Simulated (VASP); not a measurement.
# AlGaN2 in VASP: further runs

The runs below take AlGaN2 through single point, relaxation of the atoms, with r2SCAN.

All numbers are computed with VASP 6.6.1; they aren't measurements. Logs are shortened: lines on timing, memory, paths and dates and some standing lists are left out, and cuts for length are marked.

## 1. The cell of the first run

The structure is orthorhombic, space group Pmm2 (No. 25). The conventional cell has a = 3.076 Å, b = 3.132 Å, c = 4.474 Å, α = 90.00°, β = 90.00°, γ = 90.00°. Al (site symmetry mm2) has 4 N at 1.88 to 1.89 Å within 2.5 Å. Within 2.6 Å of Ga (site symmetry mm2) lie 4 N at 1.94 to 1.95 Å. N (site symmetry mm2) has 2 Al at 1.89 Å and 2 Ga at 1.94 Å within 2.5 Å. Within 2.5 Å of N (site symmetry mm2) lie 2 Al at 1.88 Å and 2 Ga at 1.95 Å.

## 2. Single point, r2SCAN

Input file POSCAR:

```
AlGaN2
1.0
    3.0757558967      0.0000000000      0.0000000000
    0.0000000000      3.1320660850      0.0000000000
    0.0000000000      0.0000000000      4.4739596941
Al Ga N
1 1 2
Direct
    0.5000000000      0.5000000000      0.5011580871
    0.0000000000      0.0000000000      0.0014352643
    0.5000000000      0.0000000000      0.7380903531
    0.0000000000      0.5000000000      0.2593162955
```

Input file INCAR.step1:

```
ALGO     = Normal         # electronic algorithm
EDIFF    = 1E-4           # SCF threshold, eV
ENCUT    = 520            # plane-wave cutoff, eV
GGA      = PE             # functional
ISMEAR   = 0              # smearing method
LASPH    = T              # aspherical terms in the spheres
LCHARG   = F              # write CHGCAR
LREAL    = F              # projectors in reciprocal space
LWAVE    = T              # write WAVECAR
NBANDS   = 21             # bands
NELM     = 80             # most SCF steps
PREC     = Accurate       # precision mode
SIGMA    = 0.02           # smearing width, eV
```

Input file INCAR.step2:

```
ALGO     = Normal         # electronic algorithm
EDIFF    = 1E-6           # SCF threshold, eV
ENCUT    = 520            # plane-wave cutoff, eV
ISIF     = 2              # what is computed and relaxed
ISMEAR   = 0              # smearing method
ISTART   = 1            
LASPH    = T              # aspherical terms in the spheres
LCHARG   = F              # write CHGCAR
LMIXTAU  = T            
LREAL    = F              # projectors in reciprocal space
LWAVE    = F              # write WAVECAR
METAGGA  = R2SCAN         # meta-GGA
NBANDS   = 21             # bands
NELM     = 80             # most SCF steps
PREC     = Accurate       # precision mode
SIGMA    = 0.02           # smearing width, eV
```

Input file KPOINTS:

```
k-points
0
Gamma
  8 8 6
```

Potentials or basis: VASP PAW PBE potentials, release 64 (Al, Ga_d, N).

Started as:

```
$ cat potpaw_PBE.64/Al/POTCAR potpaw_PBE.64/Ga_d/POTCAR potpaw_PBE.64/N/POTCAR > POTCAR
$ cp INCAR.step1 INCAR
$ mpirun -np 1 vasp_std > vasp.out
$ cp INCAR.step2 INCAR
$ mpirun -np 1 vasp_std > vasp.out
```

OUTCAR:

```text
EDIFF = 1E-6
   ENCUT = 520
   ISIF = 2
   ISMEAR = 0
   ISTART = 1
   LASPH = T
   LREAL = F
   METAGGA = R2SCAN
   NELM = 80
   PREC = Accurate

 ion  position               nearest neighbor table
   1  0.500  0.500  0.501-   4 1.88   4 1.88   3 1.89   3 1.89   2 3.13   2 3.13   2 3.13   2 3.13
                             2 3.13   2 3.13   2 3.13   2 3.13
   2  0.000  0.000  0.001-   3 1.94   3 1.94   4 1.95   4 1.95   1 3.13   1 3.13   1 3.13   1 3.13
                             1 3.13   1 3.13   1 3.13   1 3.13
   3  0.500  0.000  0.738-   1 1.89   1 1.89   2 1.94   2 1.94
   4  0.000  0.500  0.259-   1 1.88   1 1.88   2 1.95   2 1.95

  LATTYP: Found a simple orthorhombic cell.
 ALAT       =     3.0757558967
 B/A-ratio  =     1.0183077559
 C/A-ratio  =     1.4545886749

  Lattice vectors:

 A1 = (   3.0757558967,   0.0000000000,   0.0000000000)
 A2 = (   0.0000000000,   3.1320660850,   0.0000000000)
 A3 = (   0.0000000000,   0.0000000000,   4.4739596941)

Analysis of symmetry for initial positions (statically):
=====================================================================
 Subroutine PRICEL returns:
 Original cell was already a primitive cell.

 Routine SETGRP: Setting up the symmetry group for a
 simple orthorhombic supercell.

 Subroutine GETGRP returns: Found  4 space group operations
 (whereof  4 operations were pure point group operations)
 out of a pool of  8 trial point group operations.

The static configuration has the point symmetry C_2v.

Analysis of symmetry for dynamics (positions and initial velocities):
=====================================================================
 Subroutine PRICEL returns:
 Original cell was already a primitive cell.

 Routine SETGRP: Setting up the symmetry group for a
 simple orthorhombic supercell.

 Subroutine GETGRP returns: Found  4 space group operations
 (whereof  4 operations were pure point group operations)
 out of a pool of  8 trial point group operations.

The dynamic configuration has the point symmetry C_2v.

 Subroutine INISYM returns: Found  4 space group operations
 (whereof  4 operations are pure point group operations),
 and found     1 'primitive' translations

----------------------------------------------------------------------------------------

                                     Primitive cell

  volume of cell :      43.0998

  direct lattice vectors                    reciprocal lattice vectors
     3.075755897  0.000000000  0.000000000     0.325123330  0.000000000  0.000000000
     0.000000000  3.132066085  0.000000000     0.000000000  0.319278065  0.000000000
     0.000000000  0.000000000  4.473959694     0.000000000  0.000000000  0.223515648

  length of vectors
     3.075755897  3.132066085  4.473959694     0.325123330  0.319278065  0.223515648

  position of ions in fractional coordinates (direct lattice)
     0.500000000  0.500000000  0.501158087
     0.000000000  0.000000000  0.001435264
     0.500000000  0.000000000  0.738090353
     0.000000000  0.500000000  0.259316295

  ion indices of the primitive-cell ions
   primitive index   ion index
                 1           1
                 2           2
                 3           3
                 4           4

----------------------------------------------------------------------------------------

 KPOINTS: k-points

Automatic generation of k-mesh.
 Grid dimensions read from file:
 generate k-points for:    8    8    6

 Generating k-lattice:

  Cartesian coordinates                     Fractional coordinates (reciprocal lattice)
     0.040640416  0.000000000  0.000000000     0.125000000  0.000000000  0.000000000
     0.000000000  0.039909758  0.000000000     0.000000000  0.125000000  0.000000000
     0.000000000  0.000000000  0.037252608     0.000000000  0.000000000  0.166666667

  Length of vectors
     0.040640416  0.039909758  0.037252608

  Shift w.r.t. Gamma in fractional coordinates (k-lattice)
     0.000000000  0.000000000  0.000000000

 Subroutine IBZKPT returns following result:
 ===========================================

 Found    100 irreducible k-points:

 Following reciprocal coordinates:
            Coordinates               Weight
  0.000000  0.000000  0.000000      1.000000
  0.125000  0.000000  0.000000      2.000000
  0.250000  0.000000  0.000000      2.000000
  0.375000  0.000000  0.000000      2.000000
  0.500000  0.000000  0.000000      1.000000
  0.000000  0.125000  0.000000      2.000000
[... 16 lines left out ...]
  0.250000  0.500000  0.000000      2.000000
  0.375000  0.500000  0.000000      2.000000
 [... further k-points ...]
   k-points           NKPTS =    100   k-points in BZ     NKDIM =    100   number of bands    NBANDS=     21
   number of dos      NEDOS =    301   number of ions     NIONS =      4
   total plane-waves  NPLWV =  20736
   dimension x,y,z NGX =    24 NGY =   24 NGZ =   36
   dimension x,y,z NGXF=    48 NGYF=   48 NGZF=   72
   ions per type =               1   1   2
   NGX,Y,Z   is equivalent  to a cutoff of  12.97, 12.74, 13.38 a.u.
   NGXF,Y,Z  is equivalent  to a cutoff of  25.94, 25.48, 26.75 a.u.
 SYSTEM =  unknown system
   PREC   = accura    normal or accurate (medium, high low for compatibility)
   ISTART =      1    job   : 0-new  1-cont  2-samecut
   ICHARG =      0    charge: 1-file 2-atom 10-const
   ISPIN  =      1    spin polarized calculation?
   LNONCOLLINEAR =      F non collinear calculations
   LSORBIT =      F    spin-orbit coupling
   LASPH  =      T    aspherical Exc in radial PAW
   ENCUT  =  520.0 eV  38.22 Ry    6.18 a.u.   5.72  5.82  8.32*2*pi/ulx,y,z
   NELM   =     80;   NELMIN=  2; NELMDL=  0     # of ELM steps
   EDIFF  = 0.1E-05   stopping-criterion for ELM
   LREAL  =      F    real-space projection
   EDIFFG = 0.1E-04   stopping-criterion for IOM
   NSW    =      0    number of steps for IOM
   IBRION =     -1    ionic relax: 0-MD 1-quasi-New 2-CG
   NFREE  =      0    steps in history (QN), initial steepest desc. (CG)
   ISIF   =      2    stress and relaxation
   ISYM   =      2    0-nonsym 1-usesym 2-fastsym
   POTIM  = 0.5000    time-step for ionic-motion
   TEBEG  =    0.0;   TEEND  =   0.0 temperature during run
   PSTRESS=    0.0 pullay stress
   NELECT =      26.0000    total number of electrons
   NUPDOWN=      -1.0000    fix difference up-down
   EMIN   =  10.00;   EMAX   =-10.00  energy-range for DOS
   EFERMI =   0.00;   METHOD = LEGACY
   ISMEAR =     0;   SIGMA  =   0.02  broadening in eV -4-tet -1-fermi 0-gaus
   EFERMI_NEDOS =   21; number of points for ismear=-14 and -15
   IALGO  =     38    algorithm
   IMIX   =      4    mixing-type and parameters
     AMIX     =   0.40;   BMIX     =  1.00
     AMIX_MAG =   1.60;   BMIX_MAG =  1.00
  volume/ion in A,a.u.               =      10.77        72.71
  Fermi-wavevector in a.u.,A,eV,Ry     =   1.383272  2.614006 26.033960  1.913442
  Thomas-Fermi vector in A             =   2.507886
   LORBIT       =      0    0 simple, 1 ext, 2 COOP (PROOUT), +10 PAW based schemes
   METAGGA = R2SCAN    functional components
   LHFCALC =     F    Hartree Fock is set to
   AEXX    =    0.0000 exact exchange contribution
   IVDW    =     0    specifies the selected vdW correction
   LEPSILON=     F    determine dielectric tensor
   LRPA    =     F    only Hartree local field effects (RPA)
 non-spin polarized calculation
 Gauss-broadening in eV      SIGMA  =   0.02
  energy-cutoff  :      520.00
  volume of cell :       43.10
 maximum number of plane-waves:      1180
 NGX is ok and might be reduce to    24
   NGX = 11   NGY = 11   NGZ = 17

 number of electron      25.9999994 magnetization

 Free energy of the ion-electron system (eV)
  ---------------------------------------------------
  ext. energy  EPLUGINS =         0.00000000
  ---------------------------------------------------
  free energy    TOTEN  =       -41.05509247 eV

  energy without entropy =      -41.05509247  energy(sigma->0) =      -41.05509247

 E-fermi :   5.7013     XC(G=0): -12.1335

 val. band max:        5.6211733514   @ k =   0.0000   0.0000   0.0000
 cond. band min:       8.9622333601   @ k =   0.0000   0.0000   0.0000
 fundamental gap:      3.3410600087
 Fermi energy:         5.7012813210

 k-point     1 :       0.0000    0.0000    0.0000
  band No.  band energies     occupation
      1     -10.8680      2.00000
      2      -9.2424      2.00000
      3      -7.8057      2.00000
      4      -7.8056      2.00000
      5      -7.7355      2.00000
      6      -7.5775      2.00000
[... 13 lines left out ...]
     20      19.1645      0.00000
     21      21.7326      0.00000

 k-point     2 :       0.1250    0.0000    0.0000
  band No.  band energies     occupation
      1     -10.7272      2.00000
      2      -9.2414      2.00000
      3      -7.8165      2.00000
      4      -7.8024      2.00000
      5      -7.7103      2.00000
      6      -7.5906      2.00000
[... 13 lines left out ...]
     20      18.9672      0.00000
     21      21.2191      0.00000

 k-point     3 :       0.2500    0.0000    0.0000
  band No.  band energies     occupation
      1     -10.3491      2.00000
      2      -9.2542      2.00000
      3      -7.8038      2.00000
      4      -7.7945      2.00000
      5      -7.6309      2.00000
      6      -7.6220      2.00000
[... 13 lines left out ...]
     20      18.4067      0.00000
     21      20.0627      0.00000
[... 457 lines left out ...]
 k-point    23 :       0.2500    0.5000    0.0000
  band No.  band energies     occupation
      1      -9.3915      2.00000
      2      -9.3213      2.00000
      3      -7.7494      2.00000
      4      -7.7362      2.00000
      5      -7.6600      2.00000
      6      -6.9458      2.00000
[... 13 lines left out ...]
     20      20.0411      0.00000
     21      20.1266      0.00000

 k-point    24 :       0.3750    0.5000    0.0000
  band No.  band energies     occupation
      1      -9.2425      2.00000
      2      -9.2406      2.00000
      3      -7.7883      2.00000
      4      -7.6675      2.00000
      5      -7.6263      2.00000
      6      -6.6748      2.00000
[... 13 lines left out ...]
     20      20.9303      0.00000
     21      21.0266      0.00000

 [... further k-points ...]

------------------------ aborting loop because EDIFF is reached ----------------------------------------

  FORCE on cell =-STRESS in cart. coord.  units (eV):
  Direction    XX          YY          ZZ          XY          YZ          ZX
  --------------------------------------------------------------------------------------
  -------------------------------------------------------------------------------------
  Total        1.9232975      0.0801932      0.1007931      0.0000000      0.0000000      0.0000000
  in kB       71.4960760      2.9810789      3.7468502      0.0000000      0.0000000      0.0000000
  external PRESSURE =      26.0746684 kB  Pullay stress =       0.0000000 kB

 VOLUME and BASIS-vectors are now :
 -----------------------------------------------------------------------------
  energy-cutoff  :      520.00
  volume of cell :       43.10
      direct lattice vectors                 reciprocal lattice vectors
     3.075755897  0.000000000  0.000000000     0.325123330  0.000000000  0.000000000
     0.000000000  3.132066085  0.000000000     0.000000000  0.319278065  0.000000000
     0.000000000  0.000000000  4.473959694     0.000000000  0.000000000  0.223515648

 POSITION                                       TOTAL-FORCE (eV/Angst)
 -----------------------------------------------------------------------------------
      1.53788      1.56603      2.24216         0.000000      0.000000      0.003496
      0.00000      0.00000      0.00642         0.000000      0.000000     -0.003622
      1.53788      0.00000      3.30219         0.000000      0.000000     -0.092696
      0.00000      1.56603      1.16017         0.000000      0.000000      0.092821
 -----------------------------------------------------------------------------------
    total drift:                                0.000000      0.000000     -0.009103

  FREE ENERGIE OF THE ION-ELECTRON SYSTEM (eV)
  ---------------------------------------------------
  free  energy   TOTEN  =       -41.0550924668 eV

  energy  without entropy=      -41.0550924668  energy(sigma->0) =      -41.05509247
```

Run time: 6.2 min. Hardware: 1 thread of Intel Xeon 8259CL, shared host; peak memory 0.23 GiB.

What came out:

* Free energy: -41.0551 eV
* Pressure: 2.6 GPa
* Largest force: 0.093 eV/Å
* Band gap on the k mesh: 3.34 eV

Forces on the atoms (eV/Å):
```
Al   0.000  0.000  0.003
Ga   0.000  0.000 -0.004
N    0.000  0.000 -0.093
N    0.000  0.000  0.093
```

Levels at points of the mesh, in eV from the valence-band top:
```
           k point  band 11  band 12  band 13  band 14  band 15  band 16
(0.00, 0.00, 0.00)    -0.40    -0.15     0.00     3.34     4.06     8.60
(0.50, 0.00, 0.00)    -3.11    -1.14    -0.77     7.76     7.78     8.74
(0.00, 0.50, 0.00)    -3.17    -1.00    -0.59     7.83     7.85     9.00
(0.50, 0.50, 0.00)    -2.52    -2.52    -2.51     3.69     3.70     6.83
(0.00, 0.00, 0.50)    -1.57    -1.14    -0.91     5.74     5.87     8.72
(0.50, 0.00, 0.50)    -1.11    -0.85    -0.66     5.71     7.20     9.98
(0.00, 0.50, 0.50)    -0.98    -0.83    -0.49     5.85     7.32     9.99
(0.50, 0.50, 0.50)    -3.48    -3.38    -3.38     6.53     6.58     9.60
```

Caveat: the stress differs along the axes, from 0 to 7 GPa; the PAW data sets were made with another functional, which shifts forces and pressure a little.

## 3. Relaxation of the atoms, r2SCAN (strain along c alone, the other axes held: +4.0 %)

Input file POSCAR:

```
AlGaN2
1.0
    3.1385264203      0.0000000000      0.0000000000
    0.0000000000      3.1385264203      0.0000000000
    0.0000000000      0.0000000000      4.5992509976
Al Ga N
1 1 2
Direct
    0.5000000000      0.5000000000      0.5000000000
    0.0000000000      0.0000000000      0.0000000000
    0.5000000000      0.0000000000      0.7393824805
    0.0000000000      0.5000000000      0.2606175195
```

Input file INCAR.step1:

```
PREC = Accurate ; ENCUT = 520
ISMEAR = 0 ; SIGMA = 0.02
LREAL = False ; LASPH = True
NELM = 100 ; GGA = PE
ALGO = Normal ; EDIFF = 1E-4
LWAVE = True ; LCHARG = False
```

Input file INCAR.step2:

```
PREC = Accurate ; ENCUT = 520
EDIFF = 1E-7 ; ISMEAR = 0
SIGMA = 0.02 ; LREAL = False
LASPH = True ; NELM = 100
ALGO = Normal ; ISIF = 2
LWAVE = False ; LCHARG = False
METAGGA = R2SCAN ; LMIXTAU = True
IBRION = 2 ; NSW = 60
EDIFFG = -0.008 ; ISTART = 1
```

Input file KPOINTS:

```
regular mesh
0
Gamma
  8 8 6
```

Potentials or basis: VASP PAW PBE potentials, release 64 (Al, Ga_d, N).

Started as:

```
$ cat potpaw_PBE.64/Al/POTCAR potpaw_PBE.64/Ga_d/POTCAR potpaw_PBE.64/N/POTCAR > POTCAR
$ cp INCAR.step1 INCAR
$ mpirun -np 1 vasp_std > vasp.out
$ cp INCAR.step2 INCAR
$ mpirun -np 1 vasp_std > vasp.out
```

Run time: 2.6 min. Hardware: 1 thread of Intel Xeon Platinum 8488C (Sapphire Rapids), shared host; peak memory 0.2 GiB.

It converged, with:

```
Free energy               : -41.0175 eV
Energy gained by relaxing : 0.0 meV/atom
Ionic steps               : 3
Pressure after relaxing   : -7.1 GPa
Band gap on the k mesh    : 3.01 eV
```

Forces on the atoms (eV/Å):
```
Al   0.000  0.000  0.000
Ga   0.000  0.000  0.000
N    0.000  0.000 -0.002
N    0.000  0.000  0.002
```

Stress tensor (GPa, compression positive):
```
 -5.18   0.00   0.00
  0.00  -5.18   0.00
  0.00   0.00 -11.04
```

Step by step:
```tsv
step	energy change (eV)	largest force (eV/Å)	pressure (GPa)
1	0.0000	0.0593	-7.14
2	-0.0001	0.0099	-7.14
3	-0.0001	0.0020	-7.14
```

Final structure:
```cif
data_structure
_symmetry_space_group_name_H-M 'P 1'
_symmetry_Int_Tables_number 1
_cell_length_a 3.1385
_cell_length_b 3.1385
_cell_length_c 4.5993
_cell_angle_alpha 90.000
_cell_angle_beta 90.000
_cell_angle_gamma 90.000
_cell_volume 45.30
loop_
_atom_site_label
_atom_site_type_symbol
_atom_site_fract_x
_atom_site_fract_y
_atom_site_fract_z
_atom_site_occupancy
Al1 Al 0.50000 0.50000 0.50000 1
Ga1 Ga 0.00000 0.00000 0.00000 1
N1 N 0.50000 0.00000 0.73887 1
N2 N 0.00000 0.50000 0.26113 1
```

Levels at points of the mesh, in eV from the valence-band top:
```csv
k point,band 10,band 11,band 12,band 13,band 14,band 15,band 16,band 17
"(0.00, 0.00, 0.00)",-2.15,-0.37,0.00,0.00,3.01,4.13,8.51,11.69
"(0.50, 0.00, 0.00)",-3.07,-3.05,-0.91,-0.52,7.40,7.65,8.82,9.07
"(0.50, 0.50, 0.00)",-2.42,-2.38,-2.38,-2.37,3.69,3.69,6.45,9.14
"(0.00, 0.00, 0.50)",-1.47,-1.47,-0.88,-0.88,5.57,5.62,8.32,10.05
"(0.50, 0.00, 0.50)",-1.06,-0.90,-0.85,-0.43,5.38,6.88,9.76,10.02
"(0.50, 0.50, 0.50)",-3.88,-3.27,-3.15,-3.15,6.41,6.41,8.99,10.88
```

Caveat: the cell differs from its parent crystal (strain along c alone, the other axes held: +4.0 %); the PAW data sets were made with another functional, which shifts forces and pressure a little.
